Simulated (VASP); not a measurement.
Here is a VASP 6.6.1 calculation.

INCAR

```
SYSTEM = Si4IrPt2
ALGO     = Normal         ! electronic algorithm
EDIFF    = 1E-6           ! SCF threshold, eV
ENCUT    = 500            ! plane-wave cutoff, eV
GGA      = PE             ! functional
GGA_COMPAT= .False.      
ISIF     = 2              ! what is computed and relaxed
ISMEAR   = 0              ! smearing method
LASPH    = .True.         ! aspherical terms in the spheres
LCHARG   = .False.        ! write CHGCAR
LREAL    = .False.        ! projectors in reciprocal space
LWAVE    = .False.        ! write WAVECAR
NBANDS   = 32             ! bands
NELM     = 120            ! most SCF steps
PREC     = Accurate       ! precision mode
SIGMA    = 0.2            ! smearing width, eV
```

File KPOINTS:

```
k-points
0
Gamma
  5 5 2
  0 0 0
```

The input POSCAR:

```
Si4IrPt2
1.0
    3.1007433665      0.0000000000      0.0000000000
    0.0000000000      3.1007433665      0.0000000000
    0.0000000000      0.0000000000     11.0758980841
Si Ir Pt
4 1 2
Direct
    0.0000000000      0.0000000000      0.3727244171
    0.0000000000      0.0000000000      0.6272755829
    0.0000000000      0.0000000000      0.8935934066
    0.0000000000      0.0000000000      0.1064065934
    0.5000000000      0.5000000000      0.5000000000
    0.5000000000      0.5000000000      0.2080894201
    0.5000000000      0.5000000000      0.7919105799
```

Potentials or basis: VASP PAW PBE potentials, release 64 (Si, Ir, Pt).

Run with:

```bash
$ cat potpaw_PBE.64/Si/POTCAR potpaw_PBE.64/Ir/POTCAR potpaw_PBE.64/Pt/POTCAR > POTCAR
$ mpirun -np 1 vasp_std > vasp.out
```

Problem. What does it give for the band gap on the k mesh?

Solution. Zero (an odd number of electrons rules out a gap without spin polarisation).

Problem. Estimate the pressure.

Solution. 0.3 GPa.

Stress tensor (GPa, compression positive):
```
0.42 0.00 0.00
0.00 0.42 0.00
0.00 0.00 0.02
```

Caveat: the k points lie up to 0.41 Å⁻¹ apart, too coarse for converged energies and pressures of a metal; the cell differs from its parent crystal (atoms taken out); spin-orbit coupling is left out, which moves the levels of the heavy elements; an odd number of electrons without spin polarisation forces a metal; a magnetic or distorted state may lie lower.

The PBE single point behind this (7 atoms in its input) took 38 s of wall time on one MPI rank of Intel Xeon 8481C. The host was shared with other jobs, which can slow a run.
